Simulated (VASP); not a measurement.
# In15P17 (a cell with a defect) in VASP: single point with r2SCAN

Aim: the single point of In15P17 (a cell with a defect) with r2SCAN.

All numbers are computed with VASP 6.6.1; they aren't measurements. Logs are shortened: lines on timing, memory, paths and dates and some standing lists are left out, and cuts for length are marked.

## Step 1: The cell of the first run

The cell holds a defect, 32 atoms: a = 10.233 Å, b = 10.233 Å, c = 10.233 Å, α = 109.47°, β = 109.47°, γ = 109.47°.

## Step 2: Single point, r2SCAN

POSCAR

```
In15P17
1.0
   -5.9082634705      5.9082634705     -5.9082634705
    5.9082634705      5.9082634705      5.9082634705
    5.9082634705     -5.9082634705     -5.9082634705
In P
15 17
Direct
   -0.0041409938     -0.0042298841      0.0039503314
    0.0079812178      0.2491897392      0.7521001459
    0.0079962734      0.5025899677      0.4986457723
   -0.0040951763      0.7545016682      0.2452745531
    0.2492591051      0.0078706125      0.7520313669
    0.2492690512      0.5025935915      0.2573200616
    0.2492277614      0.7491957107     -0.0013848302
    0.5026710845      0.0078052494      0.4986320706
    0.5027282868      0.2492097188      0.2573220071
    0.4906152763      0.4905332962     -0.0065823408
    0.4906101135      0.7439563569      0.7400030464
    0.7545019736     -0.0042293715      0.2452242035
    0.7492824426      0.2492213063     -0.0013836357
    0.7439529314      0.4904791138      0.7399243404
    0.7492948617      0.7491811837      0.4986541675
    0.2492915641      0.2492185481      0.4986487655
   -0.0005449180     -0.0006362003      0.7541717359
    0.0289078559      0.2491845287      0.4986567568
   -0.0005547144      0.5046882824      0.2488110822
   -0.0062803062      0.7438382881     -0.0066964172
    0.2493077197      0.0288195493      0.4986479045
    0.2493131622      0.2491994336      0.2782512567
    0.2492879746      0.4990477840      0.0039737220
    0.2492765520      0.7545174460      0.7484705264
    0.5047342285     -0.0006343400      0.2488183762
    0.4990901768      0.2491878640      0.0039378447
    0.4696845983      0.4696017722      0.7190677938
    0.4991062411      0.7544647000      0.4986565110
    0.7439635424     -0.0062635841     -0.0066490286
    0.7545789094      0.2491705423      0.7484148820
    0.7546332722      0.4990108532      0.4986433156
    0.7439772737      0.7439000490      0.2431671813
```

INCAR.step1

```
  ALGO = Normal
  EDIFF = 1E-5
  ENCUT = 440
  GGA = PE
  GGA_COMPAT = False
  ISMEAR = -1
  LASPH = True
  LCHARG = False
  LREAL = Auto
  LWAVE = True
  NBANDS = 162
  NELECT = 278.0
  NELM = 120
  PREC = Accurate
  SIGMA = 0.01
```

INCAR.step2

```
  ALGO = Normal
  EDIFF = 1E-6
  ENCUT = 440
  GGA_COMPAT = False
  ISIF = 2
  ISMEAR = -1
  ISTART = 1
  LASPH = True
  LCHARG = True
  LELF = True
  LMIXTAU = True
  LREAL = Auto
  LVHAR = True
  LWAVE = False
  METAGGA = R2SCAN
  NBANDS = 162
  NELECT = 278.0
  NELM = 120
  PREC = Accurate
  SIGMA = 0.01
```

KPOINTS

```
Automatic mesh
0
Gamma
  1 1 1
  0.25 0.25 0.25
```

Potentials or basis: VASP PAW PBE potentials, release 64 (In_d, P).

Started as:

```sh
> cat potpaw_PBE.64/In_d/POTCAR potpaw_PBE.64/P/POTCAR > POTCAR
> cp INCAR.step1 INCAR
> mpirun -np 1 vasp_std > vasp.out
> cp INCAR.step2 INCAR
> mpirun -np 1 vasp_std > vasp.out
```

OUTCAR:

```text
EDIFF = 1E-6
   ENCUT = 440
   ISIF = 2
   ISMEAR = -1
   ISTART = 1
   LASPH = True
   LREAL = Auto
   METAGGA = R2SCAN
   NELECT = 278.0
   NELM = 120
   PREC = Accurate

 ion  position               nearest neighbor table
   1  0.996  0.996  0.004-  20 2.54  29 2.54  17 2.58  22 2.67
   2  0.008  0.249  0.752-  17 2.54  23 2.54  30 2.58  18 2.67
   3  0.008  0.503  0.499-  24 2.54  19 2.54  31 2.58  18 2.67
   4  0.996  0.755  0.245-  20 2.54  32 2.54  19 2.58  21 2.67
   5  0.249  0.008  0.752-  17 2.54  26 2.54  24 2.58  21 2.67
   6  0.249  0.503  0.257-  28 2.54  19 2.54  23 2.58  22 2.67
[... 24 lines left out ...]
  31  0.755  0.499  0.499-   9 2.54  14 2.54  15 2.58   3 2.58
  32  0.744  0.744  0.243-  12 2.54   4 2.54  15 2.58  10 2.58

  LATTYP: Found a body centered cubic cell.
 ALAT       =    11.8165269410

  Lattice vectors:

 A1 = (  -5.9082634705,   5.9082634705,  -5.9082634705)
 A2 = (   5.9082634705,   5.9082634705,   5.9082634705)
 A3 = (   5.9082634705,  -5.9082634705,  -5.9082634705)

Analysis of symmetry for initial positions (statically):
=====================================================================
 Subroutine PRICEL returns:
 Original cell was already a primitive cell.

 Routine SETGRP: Setting up the symmetry group for a
 body centered cubic supercell.

 Subroutine GETGRP returns: Found  1 space group operations
 (whereof  1 operations were pure point group operations)
 out of a pool of 48 trial point group operations.

The static configuration has the point symmetry C_1 .

Analysis of symmetry for dynamics (positions and initial velocities):
=====================================================================
 Subroutine PRICEL returns:
 Original cell was already a primitive cell.

 Routine SETGRP: Setting up the symmetry group for a
 body centered cubic supercell.

 Subroutine GETGRP returns: Found  1 space group operations
 (whereof  1 operations were pure point group operations)
 out of a pool of 48 trial point group operations.

The dynamic configuration has the point symmetry C_1 .

 Subroutine INISYM returns: Found  1 space group operations
 (whereof  1 operations are pure point group operations),
 and found     1 'primitive' translations

[... 132 lines left out ...]
   EDIFFG = 0.1E-04   stopping-criterion for IOM
   NSW    =      0    number of steps for IOM
   IBRION =     -1    ionic relax: 0-MD 1-quasi-New 2-CG
   NFREE  =      0    steps in history (QN), initial steepest desc. (CG)
   ISIF   =      2    stress and relaxation
   ISYM   =      2    0-nonsym 1-usesym 2-fastsym
   POTIM  = 0.5000    time-step for ionic-motion
   TEBEG  =    0.0;   TEEND  =   0.0 temperature during run
   PSTRESS=    0.0 pullay stress
   NELECT =     278.0000    total number of electrons
   NUPDOWN=      -1.0000    fix difference up-down
   EMIN   =  10.00;   EMAX   =-10.00  energy-range for DOS
   EFERMI =   0.00;   METHOD = LEGACY
   ISMEAR =    -1;   SIGMA  =   0.01  broadening in eV -4-tet -1-fermi 0-gaus
   EFERMI_NEDOS =   21; number of points for ismear=-14 and -15
   IALGO  =     38    algorithm
   IMIX   =      4    mixing-type and parameters
     AMIX     =   0.40;   BMIX     =  1.00
     AMIX_MAG =   1.60;   BMIX_MAG =  1.00
  volume/ion in A,a.u.               =      25.78       173.97
  Fermi-wavevector in a.u.,A,eV,Ry     =   1.139226  2.152825 17.658131  1.297836
  Thomas-Fermi vector in A             =   2.275930
   LORBIT       =      0    0 simple, 1 ext, 2 COOP (PROOUT), +10 PAW based schemes
   METAGGA = R2SCAN    functional components
   LHFCALC =     F    Hartree Fock is set to
   AEXX    =    0.0000 exact exchange contribution
   IVDW    =     0    specifies the selected vdW correction
   LEPSILON=     F    determine dielectric tensor
   LRPA    =     F    only Hartree local field effects (RPA)
 non-spin polarized calculation
  energy-cutoff  :      440.00
  volume of cell :      824.97
 maximum number of plane-waves:     17292
 NGX is ok and might be reduce to    70
   NGX = 35   NGY = 35   NGZ = 35

 number of electron     278.0000010 magnetization

 Free energy of the ion-electron system (eV)
  ---------------------------------------------------
  ext. energy  EPLUGINS =         0.00000000
  ---------------------------------------------------
  free energy    TOTEN  =      -510.27618588 eV

  energy without entropy =     -510.27618588  energy(sigma->0) =     -510.27618588

 E-fermi :   4.5187     XC(G=0):  -9.6481

 val. band max:        4.2057594541   @ k =   0.2500   0.2500   0.2500
 cond. band min:       5.7336120471   @ k =   0.2500   0.2500   0.2500
 fundamental gap:      1.5278525930
 Fermi energy:         4.5186922286

 k-point     1 :       0.2500    0.2500    0.2500
  band No.  band energies     occupation
      1     -10.1310      2.00000
      2     -10.0723      2.00000
      3     -10.0722      2.00000
      4     -10.0722      2.00000
      5     -10.0681      2.00000
      6     -10.0681      2.00000
[... 143 lines left out ...]
    150       7.5643      0.00000
    151       7.5644      0.00000
 [bands above 151 left out]

------------------------ aborting loop because EDIFF is reached ----------------------------------------

  FORCE on cell =-STRESS in cart. coord.  units (eV):
  Direction    XX          YY          ZZ          XY          YZ          ZX
  --------------------------------------------------------------------------------------
  -------------------------------------------------------------------------------------
  Total      -26.8829666    -26.8764090    -26.8819377      0.0019705     -0.0014940      0.0007424
  in kB      -52.2093423    -52.1966067    -52.2073441      0.0038269     -0.0029015      0.0014418
  external PRESSURE =     -52.2044310 kB  Pullay stress =       0.0000000 kB

 VOLUME and BASIS-vectors are now :
 -----------------------------------------------------------------------------
  energy-cutoff  :      440.00
  volume of cell :      824.97
      direct lattice vectors                 reciprocal lattice vectors
    -5.908263470  5.908263470 -5.908263470     0.000000000  0.084627235 -0.084627235
     5.908263470  5.908263470  5.908263470     0.084627235  0.084627235  0.000000000
     5.908263470 -5.908263470 -5.908263470     0.084627235  0.000000000 -0.084627235

 POSITION                                       TOTAL-FORCE (eV/Angst)
 -----------------------------------------------------------------------------------
      0.02281     11.74373     -0.02386        -0.024710     -0.032422      0.025870
      5.86873     -2.92417     -3.01848         0.024763     -0.024729     -0.032076
      5.86832      0.07055     -0.02394         0.025410      0.032380      0.025588
      0.02287      8.89272     -2.87542        -0.024908     -0.026990      0.033569
      3.01701     -2.92401     -5.86939         0.033475     -0.025562     -0.025403
      3.01702      2.92189     -0.02361         0.032439      0.025580      0.025390
[... 24 lines left out ...]
      1.43583      4.46074     -4.45640         0.000200     -0.030776      0.000039
      1.43624      7.35408     -1.43715         0.000070      0.030434     -0.000836
 -----------------------------------------------------------------------------------
    total drift:                                0.002860      0.004892     -0.000383

  FREE ENERGIE OF THE ION-ELECTRON SYSTEM (eV)
  ---------------------------------------------------
  free  energy   TOTEN  =      -510.2761858834 eV

  energy  without entropy=     -510.2761858834  energy(sigma->0) =     -510.27618588
```

OSZICAR.step1:

```text
N       E                     dE             d eps       ncg     rms          rms(c)
DAV:   1     0.294465349367E+04    0.29447E+04   -0.10789E+05   324   0.173E+03
DAV:   2     0.393795942192E+03   -0.25509E+04   -0.25022E+04   324   0.486E+02
DAV:   3    -0.103379884837E+03   -0.49718E+03   -0.47393E+03   372   0.224E+02
DAV:   4    -0.149093075183E+03   -0.45713E+02   -0.45199E+02   400   0.652E+01
DAV:   5    -0.150777171719E+03   -0.16841E+01   -0.16782E+01   472   0.119E+01    0.238E+01
DAV:   6    -0.145131318862E+03    0.56459E+01   -0.13540E+01   432   0.189E+01    0.125E+01
DAV:   7    -0.144891066062E+03    0.24025E+00   -0.74662E+00   496   0.597E+00    0.471E+00
DAV:   8    -0.144838843419E+03    0.52223E-01   -0.94987E-01   424   0.427E+00    0.254E+00
DAV:   9    -0.144846978876E+03   -0.81355E-02   -0.96981E-02   392   0.134E+00    0.103E+00
DAV:  10    -0.144852360957E+03   -0.53821E-02   -0.11609E-02   448   0.517E-01    0.624E-01
DAV:  11    -0.144854677523E+03   -0.23166E-02   -0.40884E-03   440   0.258E-01    0.103E-01
DAV:  12    -0.144854595509E+03    0.82015E-04   -0.91213E-04   448   0.122E-01    0.718E-02
DAV:  13    -0.144854677720E+03   -0.82211E-04   -0.25004E-04   296   0.398E-02    0.368E-02
DAV:  14    -0.144854702008E+03   -0.24289E-04   -0.54647E-05   312   0.361E-02    0.155E-02
DAV:  15    -0.144854704384E+03   -0.23759E-05   -0.62155E-06   192   0.202E-02
   1 F= -.14485470E+03 E0= -.14485470E+03  d E =-.396370E-11
```

It took 50 min on 1 thread of Oxide Virtual Turin-like, shared host; peak memory 0.81 GiB.

What came out:

```
Free energy   : -510.2762 eV
Largest force : 0.065 eV/Å
```

Forces on the atoms (eV/Å):
```
In  -0.025 -0.032  0.026
In   0.025 -0.025 -0.032
In   0.025  0.032  0.026
In  -0.025 -0.027  0.034
In   0.033 -0.026 -0.025
In   0.032  0.026  0.025
In   0.001 -0.001 -0.001
In  -0.025  0.034 -0.026
In  -0.025  0.025 -0.032
In   0.025 -0.034 -0.025
In   0.024  0.025  0.032
In  -0.032 -0.025  0.024
In   0.000 -0.001  0.000
In  -0.033  0.026 -0.025
In   0.000  0.000  0.000
P   -0.002  0.000  0.000
P    0.001  0.030 -0.001
P   -0.036  0.036 -0.036
P   -0.002  0.002 -0.032
P    0.032  0.001 -0.002
P    0.038  0.035  0.037
P    0.039 -0.037 -0.037
P   -0.031  0.000  0.001
P   -0.032  0.000  0.000
P    0.030  0.001  0.002
P   -0.001  0.001  0.030
P   -0.037 -0.036  0.038
P    0.000 -0.030  0.001
P    0.000  0.001 -0.032
P    0.001 -0.001  0.031
P    0.000 -0.031  0.000
P    0.000  0.030 -0.001
```

Caveat: the k points lie up to 0.75 Å⁻¹ apart; the cell carries a net charge on a neutralising background, which shifts energy and pressure; the cell is charged against a uniform background, so pressure and absolute levels hang on convention; the PAW data sets were made with another functional, which shifts forces and pressure a little; spin-orbit coupling is left out, which moves the levels of the heavy elements.
